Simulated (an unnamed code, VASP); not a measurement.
# Two plane-wave programs on SnO

```xyz
4
Lattice="3.8206 0.0000 0.0000 0.0000 3.7441 0.0000 0.0000 0.0000 30.6349" Properties=species:S:1:pos:R:3 pbc="T T T"
Sn    2.8654    0.9360   14.1236
Sn    0.9551    2.8081   16.5114
O     0.9551    0.9360   15.2962
O     2.8654    2.8081   15.3388
```

Change from the starting cell: strain along y -0.020, atoms relaxed.

Alike in both runs: functional PBE; dispersion D3(BJ); k mesh 6 × 6 × 1; occupations gaussian, width 0.02 eV; no spin polarisation.

The unnamed code relaxed the structure, and its values are those at the end. VASP's run is a single point on that final structure, the one shown.

```csv
,VASP,unnamed code
version,VASP 6.6.1,unnamed code
potentials or method,"VASP PAW PBE potentials, release 64 (Sn_d, O)","scalar-relativistic, plane waves, PAW"
plane-wave cutoff (eV),520,420
valence electrons in the cell,40,40
```

The unnamed code gave:

- gap on the k mesh at the Fermi level (eV): 3.14
- least direct gap on the mesh (eV): 3.32
- rms of the force components (eV/Å): 0.002

**Question.** What did VASP give for the same quantities?

**Answer.** gap on the k mesh at the Fermi level (eV): 3.13; least direct gap on the mesh (eV): 3.30; rms of the force components (eV/Å): 0.037.

The unnamed code's warnings: stress scf threshold loose, structure snapped to symmetry, xc potential rough in thin density.

How long it took:

|  | unnamed code | VASP |
| --- | --- | --- |
| wall time | 20 s | not given |
| run on | 2 threads | 1 core |
| processor | Intel Xeon 6975P-C (Granite Rapids) | Intel Xeon Platinum 8488C (Sapphire Rapids) |
| launch command | `dft run input.yaml --threads 2 --pin off --max-ram 5120MiB --backend cpu --events-out ev --progress --plain --runs-dir out` | `mpirun -np 1 vasp_std > vasp.out` |

Each run was timed once on a host shared with other jobs, which can slow it. The unnamed code's time covers its whole relaxation, of 5 steps. The unnamed code was a development build. These times show the scale of the cost.
